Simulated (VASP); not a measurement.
**Ti: single point with PBEsol**

Crystal: Ti.

```
CELL_PARAMETERS angstrom
0.00000 1.96248 1.96248
1.96248 0.00000 1.96248
1.96248 1.96248 0.00000
ATOMIC_POSITIONS crystal
Ti 0.00000 0.00000 0.00000
```

This isn't the form of Ti at room conditions, which is hcp.

```json
{
  "Program": "VASP 6.6.1",
  "Task": "single point",
  "Functional": "PBEsol",
  "Potentials or basis": "VASP PAW PBE potentials, release 64 (Ti_sv)",
  "Cutoff": "500 eV",
  "k mesh": "17 × 17 × 17",
  "Occupations": "fermi-dirac, width 0.05 eV",
  "Spin": "no spin polarisation"
}
```

```
Pressure               : 12.8 GPa
Band gap on the k mesh : zero (bands 6 and 7 overlap by 1.47 eV)
```

Levels at points of the mesh, in eV from the Fermi level:
```tsv
k point	band 4	band 5	band 6	band 7	band 8	band 9
(0.00, 0.00, 0.00)	-32.02	-6.41	0.94	0.94	0.94	2.90
```

It took 17 s on 1 thread of Intel Xeon 8481C (shared host), peak memory 0.14 GiB.

Caveat: the cell stands under pressure; the PAW data sets were made with another functional, which shifts forces and pressure a little.
